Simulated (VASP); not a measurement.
# TiAl in VASP: a series of runs, part 2 of 2

VASP 6.6.1. Earlier steps stand in the parts before.

## Step 5: Single point, PBE (atoms displaced along a vibrational mode, the cell strained)

INCAR reads:

```
  ALGO = Fast
  EDIFF = 1E-6
  ENCUT = 520
  GGA = PE
  ISIF = 2
  ISMEAR = 0
  LASPH = T
  LCHARG = F
  LREAL = F
  LWAVE = F
  NBANDS = 14
  NELM = 80
  PREC = Accurate
  SIGMA = 0.15
```

KPOINTS reads:

```
k-points
0
Gamma
  18 18 10
```

POSCAR reads:

```
TiAl
1.0
    2.9292262778      0.0000000000      0.0000000000
   -1.4646131389      2.5367843700      0.0000000000
    0.0000000000      0.0000000000      4.7262143036
Ti Al
1 1
Direct
    0.0000000000      0.0000000000      0.0075179876
    0.3333333333      0.6666666667      0.4866626023
```

Potentials or basis: VASP PAW PBE potentials, release 64 (Ti_sv, Al).

Started as:

```
cat potpaw_PBE.64/Ti_sv/POTCAR potpaw_PBE.64/Al/POTCAR > POTCAR
mpirun -np 1 vasp_std > vasp.out
```

OUTCAR:

```text
EDIFF = 1E-6
   ENCUT = 520
   GGA = PE
   ISIF = 2
   ISMEAR = 0
   LASPH = T
   LREAL = F
   NELM = 80
   PREC = Accurate

 ion  position               nearest neighbor table
   1  0.000  0.000  0.008-   2 2.83   2 2.83   2 2.83   2 2.99   2 2.99   2 2.99
   2  0.333  0.667  0.487-   1 2.83   1 2.83   1 2.83   1 2.99   1 2.99   1 2.99

  LATTYP: Found a hexagonal cell.
 ALAT       =     2.9292262778
 C/A-ratio  =     1.6134684915

  Lattice vectors:

 A1 = (   2.9292262778,   0.0000000000,   0.0000000000)
 A2 = (  -1.4646131389,   2.5367843700,   0.0000000000)
 A3 = (   0.0000000000,   0.0000000000,   4.7262143036)

Analysis of symmetry for initial positions (statically):
=====================================================================
 Subroutine PRICEL returns:
 Original cell was already a primitive cell.

 Routine SETGRP: Setting up the symmetry group for a
 hexagonal supercell.

 Subroutine GETGRP returns: Found  6 space group operations
 (whereof  6 operations were pure point group operations)
 out of a pool of 24 trial point group operations.

[... 175 lines left out ...]
      3     -25.2799      2.00000
      4     -25.2799      2.00000
      5      -1.3256      2.00000
      6       5.1103      2.00000
      7       5.6435      2.00000
      8       8.5218      0.00000
      9       8.5218      0.00000
     10       9.8791      0.00000
     11       9.8791      0.00000
     12      11.0787      0.00000
     13      19.6572      0.00000
     14      19.6572      0.00000
[... 377 lines left out ...]
      1     -49.2518      2.00000
      2     -25.7166      2.00000
      3     -25.5592      2.00000
      4     -25.4192      2.00000
      5       3.2075      2.00000
      6       5.3402      2.00000
      7       6.0847      2.00000
      8       6.6295      2.00000
      9       8.8154      0.00000
     10      10.2048      0.00000
     11      11.0808      0.00000
     12      11.8223      0.00000
     13      12.5945      0.00000
     14      13.3747      0.00000

 [... further k-points ...]

------------------------ aborting loop because EDIFF is reached ----------------------------------------

  FORCE on cell =-STRESS in cart. coord.  units (eV):
  Direction    XX          YY          ZZ          XY          YZ          ZX
  --------------------------------------------------------------------------------------
  -------------------------------------------------------------------------------------
  Total       -1.0089179     -1.0089179     -1.0909244      0.0000000      0.0000000     -0.0000000
  in kB      -46.0274076    -46.0274076    -49.7685914      0.0000000      0.0000000     -0.0000000
  external PRESSURE =     -47.2744689 kB  Pullay stress =       0.0000000 kB

 VOLUME and BASIS-vectors are now :
 -----------------------------------------------------------------------------
  energy-cutoff  :      520.00
  volume of cell :       35.12
      direct lattice vectors                 reciprocal lattice vectors
     2.929226278  0.000000000  0.000000000     0.341387078  0.197099921  0.000000000
    -1.464613139  2.536784370  0.000000000     0.000000000  0.394199843  0.000000000
     0.000000000  0.000000000  4.726214304     0.000000000  0.000000000  0.211585835

 POSITION                                       TOTAL-FORCE (eV/Angst)
 -----------------------------------------------------------------------------------
      0.00000      0.00000      0.03553        -0.000000     -0.000000     -0.592061
     -0.00000      1.69119      2.30007         0.000000      0.000000      0.592061
 -----------------------------------------------------------------------------------
    total drift:                                0.000000     -0.000000      0.000097

  FREE ENERGIE OF THE ION-ELECTRON SYSTEM (eV)
  ---------------------------------------------------
  free  energy   TOTEN  =       -12.0425978710 eV

  energy  without entropy=      -12.0125310759  energy(sigma->0) =      -12.02756447
```

stdout:

```text
POSCAR found type information on POSCAR TiAl
 POSCAR found :  2 types and       2 ions
 scaLAPACK will be used
 LDA part: xc-table for (Slater+PW92), standard interpolation
 POSCAR, INCAR and KPOINTS ok, starting setup
 FFT: planning ... GRIDC
 FFT: planning ... GRID_SOFT
 FFT: planning ... GRID
 WAVECAR not read
 entering main loop
WARNING in EDDRMM: call to ZHEGV failed, returncode =   6  3      8
WARNING in EDDRMM: call to ZHEGV failed, returncode =   8  4      4
WARNING in EDDRMM: call to ZHEGV failed, returncode =   8  4     14
WARNING in EDDRMM: call to ZHEGV failed, returncode =   6  3     13
WARNING in EDDRMM: call to ZHEGV failed, returncode =   8  4     14
WARNING in EDDRMM: call to ZHEGV failed, returncode =   6  3     14
WARNING in EDDRMM: call to ZHEGV failed, returncode =   8  4      7
```

Run time: 3.2 min. Hardware: 1 thread of Intel Xeon Platinum 8488C (Sapphire Rapids), shared host; peak memory 0.29 GiB.

What came out:

| Quantity | Value |
| --- | --- |
| Free energy | -12.0426 eV |
| Pressure | -4.7 GPa |
| Largest force | 0.592 eV/Å |
| Band gap on the k mesh | zero (an odd number of electrons rules out a gap without spin polarisation) |

Forces in eV/Å, atoms in the order of the input:
```
Ti   0.000  0.000 -0.592
Al   0.000  0.000  0.592
```

Levels at points of the mesh, in eV from the Fermi level:
| k point | band 5 | band 6 | band 7 | band 8 | band 9 | band 10 |
| --- | --- | --- | --- | --- | --- | --- |
| (0.00, 0.00, 0.00) | -8.65 | -2.22 | -1.68 | 1.19 | 1.19 | 2.55 |
| (0.50, 0.00, 0.00) | -3.59 | -2.85 | -1.36 | -0.89 | 1.94 | 3.64 |
| (0.00, 0.00, 0.50) | -7.79 | -5.11 | -0.34 | 1.21 | 1.21 | 2.48 |
| (0.50, 0.00, 0.50) | -3.54 | -2.37 | -1.70 | 0.44 | 0.94 | 1.74 |

Caveat: the cell differs from its parent crystal (atoms displaced along a vibrational mode, the cell strained); the cell stands under tension.

## Step 6: Single point, PBE

This run uses another cell than the first one, of 17.13 Å³/atom.

INCAR reads:

```
SYSTEM = TiAl
PREC = Accurate
ENCUT = 520
EDIFF = 1E-6
ISMEAR = 0
SIGMA = 0.15
LREAL = .False.
LASPH = .True.
NELM = 60
ALGO = Fast
ISIF = 2
LWAVE = .False.
LCHARG = .False.
GGA = PE
NBANDS = 14
```

KPOINTS reads:

```
regular mesh
0
Gamma
  18 18 10
  0 0 0
```

POSCAR reads:

```
TiAl
1.0
    2.9050249394      0.0000000000      0.0000000000
   -1.4525124697      2.5158253962      0.0000000000
    0.0000000000      0.0000000000      4.6871662066
Ti Al
1 1
Direct
    0.0000000000      0.0000000000      0.0000000000
    0.3333333333      0.6666666667      0.5000000000
```

Potentials or basis: VASP PAW PBE potentials, release 64 (Ti_sv, Al).

Started as:

```
cat potpaw_PBE.64/Ti_sv/POTCAR potpaw_PBE.64/Al/POTCAR > POTCAR
mpirun -np 1 vasp_std > vasp.out
```

OUTCAR:

```text
SYSTEM = TiAl
   PREC = Accurate
   ENCUT = 520
   EDIFF = 1E-6
   ISMEAR = 0
   LREAL = .False.
   LASPH = .True.
   NELM = 60
   ISIF = 2
   GGA = PE

 ion  position               nearest neighbor table
   1  0.000  0.000  0.000-   2 2.88   2 2.88   2 2.88   2 2.88   2 2.88   2 2.88
   2  0.333  0.667  0.500-   1 2.88   1 2.88   1 2.88   1 2.88   1 2.88   1 2.88

  LATTYP: Found a hexagonal cell.
 ALAT       =     2.9050249394
 C/A-ratio  =     1.6134684915

  Lattice vectors:

 A1 = (   2.9050249394,   0.0000000000,   0.0000000000)
 A2 = (  -1.4525124697,   2.5158253962,   0.0000000000)
 A3 = (   0.0000000000,   0.0000000000,   4.6871662066)

Analysis of symmetry for initial positions (statically):
=====================================================================
 Subroutine PRICEL returns:
 Original cell was already a primitive cell.

 Routine SETGRP: Setting up the symmetry group for a
 hexagonal supercell.

 Subroutine GETGRP returns: Found 12 space group operations
 (whereof 12 operations were pure point group operations)
 out of a pool of 24 trial point group operations.

The static configuration has the point symmetry D_3h.

Analysis of symmetry for dynamics (positions and initial velocities):
=====================================================================
 Subroutine PRICEL returns:
 Original cell was already a primitive cell.

 Routine SETGRP: Setting up the symmetry group for a
 hexagonal supercell.

 Subroutine GETGRP returns: Found 12 space group operations
 (whereof 12 operations were pure point group operations)
 out of a pool of 24 trial point group operations.

The dynamic configuration has the point symmetry D_3h.

 Subroutine INISYM returns: Found 12 space group operations
 (whereof 12 operations are pure point group operations),
 and found     1 'primitive' translations

----------------------------------------------------------------------------------------

                                     Primitive cell

  volume of cell :      34.2563

[... 120 lines left out ...]
 RMM-DIIS sequential band-by-band and
 Gauss-broadening in eV      SIGMA  =   0.15
  energy-cutoff  :      520.00
  volume of cell :       34.26
 maximum number of plane-waves:       966
 NGX is ok and might be reduce to    24

 number of electron      14.9999997 magnetization

 Free energy of the ion-electron system (eV)
  ---------------------------------------------------
  ext. energy  EPLUGINS =         0.00000000
  ---------------------------------------------------
  free energy    TOTEN  =       -12.09145479 eV

  energy without entropy =      -12.06228167  energy(sigma->0) =      -12.07686823

 E-fermi :   7.5749     XC(G=0): -10.8147

 val. band max:        7.5746696446   @ k =   0.3889   0.0556   0.5000
 cond. band min:       7.5757274852   @ k =   0.3333   0.0000   0.2000
 fundamental gap:      0.0010578406
 Fermi energy:         7.5748884098

 k-point     1 :       0.0000    0.0000    0.0000
  band No.  band energies     occupation
      1     -49.0226      2.00000
      2     -25.3361      2.00000
      3     -24.9579      2.00000
      4     -24.9579      2.00000
      5      -1.1992      2.00000
      6       5.3548      2.00000
      7       5.8400      2.00000
      8       8.8080      0.00000
      9       8.8080      0.00000
     10      10.2139      0.00000
     11      10.2139      0.00000
     12      11.4525      0.00000
     13      20.1188      0.00000
     14      20.1189      0.00000
[... 377 lines left out ...]
      1     -48.9417      2.00000
      2     -25.4313      2.00000
      3     -25.2548      2.00000
      4     -25.1087      2.00000
      5       3.4075      2.00000
      6       5.6078      2.00000
      7       6.2477      2.00000
      8       6.8528      2.00000
      9       9.1071      0.00000
     10      10.5438      0.00000
     11      11.4524      0.00000
     12      12.1492      0.00000
     13      12.9467      0.00000
     14      13.8193      0.00000

 [... further k-points ...]

------------------------ aborting loop because EDIFF is reached ----------------------------------------

  FORCE on cell =-STRESS in cart. coord.  units (eV):
  Direction    XX          YY          ZZ          XY          YZ          ZX
  --------------------------------------------------------------------------------------
  -------------------------------------------------------------------------------------
  Total       -0.5128927     -0.5128927     -0.6164036      0.0000000      0.0000000      0.0000000
  in kB      -23.9881297    -23.9881297    -28.8293618      0.0000000      0.0000000      0.0000000
  external PRESSURE =     -25.6018738 kB  Pullay stress =       0.0000000 kB

 VOLUME and BASIS-vectors are now :
 -----------------------------------------------------------------------------
  energy-cutoff  :      520.00
  volume of cell :       34.26
      direct lattice vectors                 reciprocal lattice vectors
     2.905024939  0.000000000  0.000000000     0.344231124  0.198741932  0.000000000
    -1.452512470  2.515825396  0.000000000     0.000000000  0.397483864  0.000000000
     0.000000000  0.000000000  4.687166207     0.000000000  0.000000000  0.213348526

 POSITION                                       TOTAL-FORCE (eV/Angst)
 -----------------------------------------------------------------------------------
      0.00000      0.00000      0.00000        -0.000000      0.000000      0.000000
     -0.00000      1.67722      2.34358         0.000000      0.000000      0.000000
 -----------------------------------------------------------------------------------
    total drift:                                0.000000     -0.000000      0.000000

  FREE ENERGIE OF THE ION-ELECTRON SYSTEM (eV)
  ---------------------------------------------------
  free  energy   TOTEN  =       -12.0914547948 eV

  energy  without entropy=      -12.0622816731  energy(sigma->0) =      -12.07686823
```

OSZICAR:

```text
N       E                     dE             d eps       ncg     rms          rms(c)
DAV:   1     0.990154955390E+02    0.99015E+02   -0.71325E+03  6216   0.108E+03
DAV:   2    -0.774646216081E+01   -0.10676E+03   -0.10279E+03  6402   0.297E+02
DAV:   3    -0.135145743569E+02   -0.57681E+01   -0.56327E+01  9466   0.658E+01
[... 21 lines left out ...]
RMM:  25    -0.120914509756E+02   -0.62846E-06   -0.24648E-05  8251   0.269E-02    0.205E-02
RMM:  26    -0.120914521962E+02   -0.12206E-05   -0.21352E-05  7438   0.226E-02    0.137E-02
RMM:  27    -0.120914529886E+02   -0.79235E-06   -0.11764E-05  7183   0.198E-02    0.771E-03
RMM:  28    -0.120914540275E+02   -0.10390E-05   -0.10973E-05  6535   0.170E-02    0.234E-03
RMM:  29    -0.120914547948E+02   -0.76724E-06   -0.54155E-06  5862   0.124E-02
   1 F= -.12091455E+02 E0= -.12076868E+02  d E =-.291731E-01
```

stdout:

```text
POSCAR found type information on POSCAR TiAl
 POSCAR found :  2 types and       2 ions
 scaLAPACK will be used
 LDA part: xc-table for (Slater+PW92), standard interpolation
 POSCAR, INCAR and KPOINTS ok, starting setup
 FFT: planning ... GRIDC
 FFT: planning ... GRID_SOFT
 FFT: planning ... GRID
 WAVECAR not read
 entering main loop
WARNING in EDDRMM: call to ZHEGV failed, returncode =   8  4      6
WARNING in EDDRMM: call to ZHEGV failed, returncode =   6  3      6
WARNING in EDDRMM: call to ZHEGV failed, returncode =   6  3      6
WARNING in EDDRMM: call to ZHEGV failed, returncode =   6  3     14
WARNING in EDDRMM: call to ZHEGV failed, returncode =   6  3      5
```

Run time: 2.1 min. Hardware: 1 thread of Intel Xeon Platinum 8488C (Sapphire Rapids), shared host; peak memory 0.24 GiB.

What came out:

| Property | Result |
| --- | --- |
| Free energy | -12.0915 eV |
| Pressure | -2.6 GPa |
| Band gap on the k mesh | zero (an odd number of electrons rules out a gap without spin polarisation) |

Stress tensor (GPa, compression positive):
```
-2.40  0.00  0.00
 0.00 -2.40  0.00
 0.00  0.00 -2.88
```

Levels at points of the mesh, in eV from the Fermi level:
```
           k point  band 4  band 5  band 6  band 7  band 8  band 9  band 10  band 11
(0.00, 0.00, 0.00)  -32.53   -8.77   -2.22   -1.73    1.23    1.23     2.64     2.64
(0.50, 0.00, 0.00)  -32.65   -3.65   -2.84   -1.45   -0.92    2.01     3.76     3.93
(0.00, 0.00, 0.50)  -32.53   -7.88   -5.18   -0.35    1.25    1.25     2.56     2.56
(0.50, 0.00, 0.50)  -32.65   -3.59   -2.37   -1.76    0.46    0.95     1.80     2.90
```

## Step 7: The runs side by side

```csv
cell,further INCAR settings,gap on the mesh (eV),pressure (GPa),largest force (eV/Å)
"a = 2.881, b = 2.881, c = 4.649 Å, angles 90.0, 90.0, 120.0°, 2 atoms, atomic positions A",ALGO = Fast; EDIFF = 1e-07; NBANDS = 14,none,0.4,0.70
"a = 2.905, b = 2.905, c = 4.687 Å, angles 90.0, 90.0, 120.0°, 2 atoms, atomic positions A",ALGO = Fast; EDIFF = 1e-06; NBANDS = 14,none,-2.1,0.64
"a = 2.857, b = 2.857, c = 4.610 Å, angles 90.0, 90.0, 120.0°, 2 atoms, atomic positions B",ALGO = Fast; EDIFF = 1e-06; NBANDS = 14,none,2.6,-
"a = 2.929, b = 2.929, c = 4.726 Å, angles 90.0, 90.0, 120.0°, 2 atoms, atomic positions A",ALGO = Fast; EDIFF = 1e-06; NBANDS = 14,none,-4.7,0.59
"a = 2.905, b = 2.905, c = 4.687 Å, angles 90.0, 90.0, 120.0°, 2 atoms, atomic positions B",ALGO = Fast; EDIFF = 1e-06; NBANDS = 14,none,-2.6,-
```

Alike in all rows: task single point; level PBE; potentials or basis VASP PAW PBE potentials, release 64 (Ti_sv, Al); no spin polarisation; k mesh 18 × 18 × 10; cutoff (eV) 520; smearing gaussian 0.15 eV.

Caveats: the cell stands under tension (at least some runs).

Total energies depend on the potentials used, so only differences within one code and one set of settings carry meaning.
